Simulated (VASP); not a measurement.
# Si2Mo in VASP: single point with PBEsol

Aim: the single point of Si2Mo with PBEsol.

All numbers are computed with VASP 6.6.1; they aren't measurements. Logs are shortened: lines on timing, memory, paths and dates and some standing lists are left out, and cuts for length are marked.

### Step 1. The cell of the first run

The cell holds a slab with vacuum, 6 atoms: a = 3.192 Å, b = 3.192 Å, c = 25.674 Å, α = 90.00°, β = 90.00°, γ = 90.00°.

### Step 2. Single point, PBEsol

Contents of INCAR:

```
SYSTEM = Si2Mo
PREC = Accurate
ENCUT = 400
EDIFF = 1E-6
ISMEAR = 1
SIGMA = 0.1
LREAL = .FALSE.
LASPH = .TRUE.
NELM = 120
ALGO = Normal
ISIF = 2
LWAVE = .FALSE.
LCHARG = .TRUE.
LDIPOL = .TRUE.
IDIPOL = 3
DIPOL = 0.5 0.5 0.356
GGA = PS
LELF = .TRUE.
LVHAR = .TRUE.
LVACPOTAV = .TRUE.
NBANDS = 31
GGA_COMPAT = .FALSE.
NELMDL = -8
```

Contents of KPOINTS:

```
regular mesh
0
G
  10 10 1
  0 0 0
```

Contents of POSCAR:

```
Si2Mo
1.0
    3.1917956155      0.0000000000      0.0000000000
    0.0000000000      3.1917956155      0.0000000000
    0.0000000000      0.0000000000     25.6743344355
Si Mo
4 2
Direct
    0.0000000000      0.0000000000      0.2336964183
    0.0000000000      1.0000000000      0.3309694982
    0.5000000000      0.5000000000      0.3801818045
    0.5000000000      0.5000000000      0.4789341793
    0.5000000000      0.5000000000      0.2806951521
    0.0000000000      0.0000000000      0.4304219842
```

Potentials or basis: VASP PAW PBE potentials, release 64 (Si, Mo_sv).

Started as:

```sh
$ cat potpaw_PBE.64/Si/POTCAR potpaw_PBE.64/Mo_sv/POTCAR > POTCAR
$ mpirun -np 1 vasp_std > vasp.out
```

OUTCAR:

```text
SYSTEM = Si2Mo
   PREC = Accurate
   ENCUT = 400
   EDIFF = 1E-6
   ISMEAR = 1
   LREAL = .FALSE.
   LASPH = .TRUE.
   NELM = 120
   ISIF = 2
   GGA = PS
   NELMDL = -8

 ion  position               nearest neighbor table
   1  0.000  0.000  0.234-   2 2.50   5 2.56   5 2.56   5 2.56   5 2.56
   2  0.000  0.000  0.331-   1 2.50   6 2.55   3 2.59   3 2.59   3 2.59   3 2.59   5 2.60   5 2.60
                             5 2.60   5 2.60
   3  0.500  0.500  0.380-   4 2.54   5 2.55   2 2.59   2 2.59   2 2.59   2 2.59   6 2.60   6 2.60
                             6 2.60   6 2.60
   4  0.500  0.500  0.479-   3 2.54   6 2.58   6 2.58   6 2.58   6 2.58
   5  0.500  0.500  0.281-   3 2.55   1 2.56   1 2.56   1 2.56   1 2.56   2 2.60   2 2.60   2 2.60
                             2 2.60
   6  0.000  0.000  0.430-   2 2.55   4 2.58   4 2.58   4 2.58   4 2.58   3 2.60   3 2.60   3 2.60
                             3 2.60

  LATTYP: Found a simple tetragonal cell.
 ALAT       =     3.1917956155
 C/A-ratio  =     8.0438529055

  Lattice vectors:

 A1 = (   3.1917956155,   0.0000000000,   0.0000000000)
 A2 = (   0.0000000000,   3.1917956155,   0.0000000000)
 A3 = (   0.0000000000,   0.0000000000,  25.6743344355)

Analysis of symmetry for initial positions (statically):
=====================================================================
 Subroutine PRICEL returns:
 Original cell was already a primitive cell.

 Routine SETGRP: Setting up the symmetry group for a
 simple tetragonal supercell.

 Subroutine GETGRP returns: Found  8 space group operations
 (whereof  8 operations were pure point group operations)
 out of a pool of 16 trial point group operations.

The static configuration has the point symmetry C_4v.

Analysis of symmetry for dynamics (positions and initial velocities):
=====================================================================
 Subroutine PRICEL returns:
 Original cell was already a primitive cell.

 Routine SETGRP: Setting up the symmetry group for a
 simple tetragonal supercell.

 Subroutine GETGRP returns: Found  8 space group operations
 (whereof  8 operations were pure point group operations)
 out of a pool of 16 trial point group operations.

The dynamic configuration has the point symmetry C_4v.

 Subroutine INISYM returns: Found  8 space group operations
 (whereof  8 operations are pure point group operations),
 and found     1 'primitive' translations

----------------------------------------------------------------------------------------

                                     Primitive cell

  volume of cell :     261.5588

  direct lattice vectors                    reciprocal lattice vectors
     3.191795615  0.000000000  0.000000000     0.313303269  0.000000000  0.000000000
     0.000000000  3.191795615  0.000000000     0.000000000  0.313303269  0.000000000
     0.000000000  0.000000000 25.674334436     0.000000000  0.000000000  0.038949403

  length of vectors
     3.191795615  3.191795615 25.674334436     0.313303269  0.313303269  0.038949403

  position of ions in fractional coordinates (direct lattice)
     0.000000000  0.000000000  0.233696418
     0.000000000  0.000000000  0.330969498
     0.500000000  0.500000000  0.380181804
     0.500000000  0.500000000  0.478934179
     0.500000000  0.500000000  0.280695152
     0.000000000  0.000000000  0.430421984

  ion indices of the primitive-cell ions
   primitive index   ion index
                 1           1
                 2           2
                 3           3
                 4           4
                 5           5
                 6           6

----------------------------------------------------------------------------------------

 KPOINTS: regular mesh

Automatic generation of k-mesh.
 Grid dimensions read from file:
 generate k-points for:   10   10    1

 Generating k-lattice:

  Cartesian coordinates                     Fractional coordinates (reciprocal lattice)
     0.031330327  0.000000000  0.000000000     0.100000000  0.000000000  0.000000000
     0.000000000  0.031330327  0.000000000     0.000000000  0.100000000  0.000000000
     0.000000000  0.000000000  0.038949403     0.000000000  0.000000000  1.000000000

  Length of vectors
     0.031330327  0.031330327  0.038949403

  Shift w.r.t. Gamma in fractional coordinates (k-lattice)
     0.000000000  0.000000000  0.000000000

 Subroutine IBZKPT returns following result:
 ===========================================

 Found     21 irreducible k-points:

 Following reciprocal coordinates:
            Coordinates               Weight
  0.000000  0.000000  0.000000      1.000000
  0.100000  0.000000  0.000000      4.000000
  0.200000  0.000000  0.000000      4.000000
  0.300000  0.000000  0.000000      4.000000
  0.400000  0.000000  0.000000      4.000000
  0.500000  0.000000  0.000000      2.000000
[... 13 lines left out ...]
  0.500000  0.400000  0.000000      4.000000
  0.500000  0.500000  0.000000      1.000000
   k-points           NKPTS =     21   k-points in BZ     NKDIM =     21   number of bands    NBANDS=     31
   number of dos      NEDOS =    301   number of ions     NIONS =      6
   total plane-waves  NPLWV =  96768
   dimension x,y,z NGX =    24 NGY =   24 NGZ =  168
   dimension x,y,z NGXF=    48 NGYF=   48 NGZF=  336
   ions per type =               4   2
   NGX,Y,Z   is equivalent  to a cutoff of  12.50, 12.50, 10.88 a.u.
   NGXF,Y,Z  is equivalent  to a cutoff of  25.00, 25.00, 21.76 a.u.
 SYSTEM =  Si2Mo
   PREC   = accura    normal or accurate (medium, high low for compatibility)
   ISTART =      0    job   : 0-new  1-cont  2-samecut
   ICHARG =      2    charge: 1-file 2-atom 10-const
   ISPIN  =      1    spin polarized calculation?
   LNONCOLLINEAR =      F non collinear calculations
   LSORBIT =      F    spin-orbit coupling
   LASPH  =      T    aspherical Exc in radial PAW
   ENCUT  =  400.0 eV  29.40 Ry    5.42 a.u.   5.21  5.21 41.87*2*pi/ulx,y,z
   NELM   =    120;   NELMIN=  2; NELMDL= -8     # of ELM steps
   EDIFF  = 0.1E-05   stopping-criterion for ELM
   LREAL  =      F    real-space projection
   EDIFFG = 0.1E-04   stopping-criterion for IOM
   NSW    =      0    number of steps for IOM
   IBRION =     -1    ionic relax: 0-MD 1-quasi-New 2-CG
   NFREE  =      0    steps in history (QN), initial steepest desc. (CG)
   ISIF   =      2    stress and relaxation
   ISYM   =      2    0-nonsym 1-usesym 2-fastsym
   POTIM  = 0.5000    time-step for ionic-motion
   TEBEG  =    0.0;   TEEND  =   0.0 temperature during run
   PSTRESS=    0.0 pullay stress
   NELECT =      44.0000    total number of electrons
   NUPDOWN=      -1.0000    fix difference up-down
   EMIN   =  10.00;   EMAX   =-10.00  energy-range for DOS
   EFERMI =   0.00;   METHOD = LEGACY
   ISMEAR =     1;   SIGMA  =   0.10  broadening in eV -4-tet -1-fermi 0-gaus
   EFERMI_NEDOS =   21; number of points for ismear=-14 and -15
   IALGO  =     38    algorithm
   IMIX   =      4    mixing-type and parameters
     AMIX     =   0.40;   BMIX     =  1.00
     AMIX_MAG =   1.60;   BMIX_MAG =  1.00
  volume/ion in A,a.u.               =      43.59       294.18
  Fermi-wavevector in a.u.,A,eV,Ry     =   0.903724  1.707791 11.112117  0.816718
  Thomas-Fermi vector in A             =   2.027085
   LORBIT       =      0    0 simple, 1 ext, 2 COOP (PROOUT), +10 PAW based schemes
   GGA     = PS    functional components
   LHFCALC =     F    Hartree Fock is set to
   AEXX    =    0.0000 exact exchange contribution
   IVDW    =     0    specifies the selected vdW correction
   LEPSILON=     F    determine dielectric tensor
   LRPA    =     F    only Hartree local field effects (RPA)
 non-spin polarized calculation
 Methfessel and Paxton  Order N= 1 SIGMA  =   0.10
  energy-cutoff  :      400.00
  volume of cell :      261.56
 maximum number of plane-waves:      4803
 NGX is ok and might be reduce to    24
   NGX = 11   NGY = 11   NGZ = 83

 dipolmoment           0.000000      0.000000     -0.002519 electrons x Angstroem

 number of electron      44.0000004 magnetization

 dipolmoment           0.000000      0.000000      0.002235 electrons x Angstroem

 Free energy of the ion-electron system (eV)
  ---------------------------------------------------
  ext. energy  EPLUGINS =         0.00000000
  ---------------------------------------------------
  free energy    TOTEN  =       -46.86676435 eV

  energy without entropy =      -46.86900588  energy(sigma->0) =      -46.86751152

 E-fermi :   0.5951     XC(G=0):  -4.6160

 val. band max:        0.5648936188   @ k =   0.5000   0.0000   0.0000
 cond. band min:       0.6181675204   @ k =   0.5000   0.1000   0.0000
 fundamental gap:      0.0532739016
 Fermi energy:         0.5951286976

 k-point     1 :       0.0000    0.0000    0.0000
  band No.  band energies     occupation
      1     -59.7801      2.00000
      2     -59.7790      2.00000
      3     -33.9625      2.00000
      4     -33.9469      2.00000
      5     -33.9117      2.00000
      6     -33.9117      2.00000
[... 23 lines left out ...]
     30       4.8289      0.00000
     31       4.9284      0.00000

 k-point     2 :       0.1000    0.0000    0.0000
  band No.  band energies     occupation
      1     -59.7782      2.00000
      2     -59.7771      2.00000
      3     -33.9589      2.00000
      4     -33.9441      2.00000
      5     -33.9380      2.00000
      6     -33.9285      2.00000
[... 23 lines left out ...]
     30       4.9790      0.00000
     31       4.9919      0.00000

 k-point     3 :       0.2000    0.0000    0.0000
  band No.  band energies     occupation
      1     -59.7733      2.00000
      2     -59.7723      2.00000
      3     -34.0071      2.00000
      4     -33.9968      2.00000
      5     -33.9494      2.00000
      6     -33.9367      2.00000
[... 601 lines left out ...]
     30       5.0758      0.00000
     31       5.5745      0.00000

 k-point    21 :       0.5000    0.5000    0.0000
  band No.  band energies     occupation
      1     -59.7416      2.00000
      2     -59.7408      2.00000
      3     -34.1407      2.00000
      4     -34.1407      2.00000
      5     -34.1293      2.00000
      6     -34.1293      2.00000
[... 23 lines left out ...]
     30       4.9291      0.00000
     31       5.2935      0.00000

------------------------ aborting loop because EDIFF is reached ----------------------------------------

  FORCE on cell =-STRESS in cart. coord.  units (eV):
  Direction    XX          YY          ZZ          XY          YZ          ZX
  --------------------------------------------------------------------------------------
  -------------------------------------------------------------------------------------
  Total       -0.2786832     -0.2786832     -0.4433315      0.0000000      0.0000000      0.0000000
  in kB       -1.7070725     -1.7070725     -2.7156251      0.0000000      0.0000000      0.0000000
  external PRESSURE =      -2.0432567 kB  Pullay stress =       0.0000000 kB

 VOLUME and BASIS-vectors are now :
 -----------------------------------------------------------------------------
  energy-cutoff  :      400.00
  volume of cell :      261.56
      direct lattice vectors                 reciprocal lattice vectors
     3.191795615  0.000000000  0.000000000     0.313303269  0.000000000  0.000000000
     0.000000000  3.191795615  0.000000000     0.000000000  0.313303269  0.000000000
     0.000000000  0.000000000 25.674334436     0.000000000  0.000000000  0.038949403

 POSITION                                       TOTAL-FORCE (eV/Angst)
 -----------------------------------------------------------------------------------
      0.00000      0.00000      6.00000         0.000000     -0.000000      0.009876
      0.00000      0.00000      8.49742         0.000000     -0.000000      0.074567
      1.59590      1.59590      9.76091         0.000000      0.000000      0.103648
      1.59590      1.59590     12.29632        -0.000000     -0.000000     -0.261574
      1.59590      1.59590      7.20666         0.000000     -0.000000     -0.118039
      0.00000      0.00000     11.05080         0.000000      0.000000      0.191523
 -----------------------------------------------------------------------------------
    total drift:                                0.000000      0.000000     -0.000100

  FREE ENERGIE OF THE ION-ELECTRON SYSTEM (eV)
  ---------------------------------------------------
  free  energy   TOTEN  =       -46.8667643452 eV

  energy  without entropy=      -46.8690058794  energy(sigma->0) =      -46.86751152

 vacuum level on the upper side and lower side of the slab         5.136         5.097
```

Run time: 5.2 min. Hardware: 1 thread of Intel Xeon 8481C, shared host; peak memory 0.34 GiB.

What came out:

```
Free energy            : -46.8668 eV
Largest force          : 0.262 eV/Å
Band gap on the k mesh : zero (bands 22 and 23 overlap by 0.74 eV)
```

Forces on the atoms (eV/Å):
```
Si   0.000  0.000  0.010
Si   0.000  0.000  0.075
Si   0.000  0.000  0.104
Si   0.000  0.000 -0.262
Mo   0.000  0.000 -0.118
Mo   0.000  0.000  0.192
```

Levels at points of the mesh, in eV from the Fermi level:
| k point | band 18 | band 19 | band 20 | band 21 | band 22 | band 23 | band 24 | band 25 | band 26 | band 27 |
| --- | --- | --- | --- | --- | --- | --- | --- | --- | --- | --- |
| (0.00, 0.00, 0.00) | -1.72 | -0.62 | -0.62 | 0.54 | 0.64 | 0.92 | 1.20 | 1.20 | 1.63 | 3.00 |
| (0.50, 0.00, 0.00) | -2.40 | -1.80 | -1.76 | -0.23 | -0.21 | -0.10 | -0.03 | 2.44 | 2.47 | 4.33 |
| (0.50, 0.50, 0.00) | -3.27 | -1.70 | -1.67 | -1.56 | -1.56 | 1.20 | 1.21 | 2.52 | 2.54 | 4.13 |

Caveat: the PAW data sets were made with another functional, which shifts forces and pressure a little.

The gap in the log of VASP goes by the Fermi energy; the results here count the filled bands.